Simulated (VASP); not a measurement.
Input of a VASP 6.6.1 run:

The input INCAR:

```
ALGO = Normal ; EDIFF = 1E-7
ENCUT = 520 ; GGA = PE
ISIF = 2 ; ISMEAR = -1
LASPH = True ; LCHARG = False
LREAL = False ; LWAVE = False
NBANDS = 19 ; NELM = 100
PREC = Accurate ; SIGMA = 0.05
```

KPOINTS

```
k-points
0
Gamma
  15 15 8
```

Contents of POSCAR:

```
Hg
1.0
    2.8900136341      0.0000000000      0.0000000000
   -1.4450068171      2.5028252244      0.0000000000
    0.0000000000      0.0000000000      4.8244564815
Hg
2
Direct
    0.3333333333      0.6666666667      0.2500000000
    0.6666666667      0.3333333333      0.7500000000
```

Potentials or basis: VASP PAW PBE potentials, release 64 (Hg).

Command:

```console
$ cat potpaw_PBE.64/Hg/POTCAR > POTCAR
$ mpirun -np 1 vasp_std > vasp.out
```

What does it give for the band gap on the k mesh?

Zero (bands 12 and 13 overlap by 2.07 eV).

What does it give for the pressure?

41.7 GPa.

Stress tensor (GPa, compression positive):
```
41.77  0.00  0.00
 0.00 41.77  0.00
 0.00  0.00 41.52
```

Caveat: the cell stands under pressure; spin-orbit coupling is left out, which moves the levels of the heavy elements.

Cost: the PBE single point behind this (2 atoms in its input) needed 57 s of wall time on one MPI rank of Intel Xeon Platinum 8275CL (Skylake/Cascade Lake). The host was shared, so the time is rough.
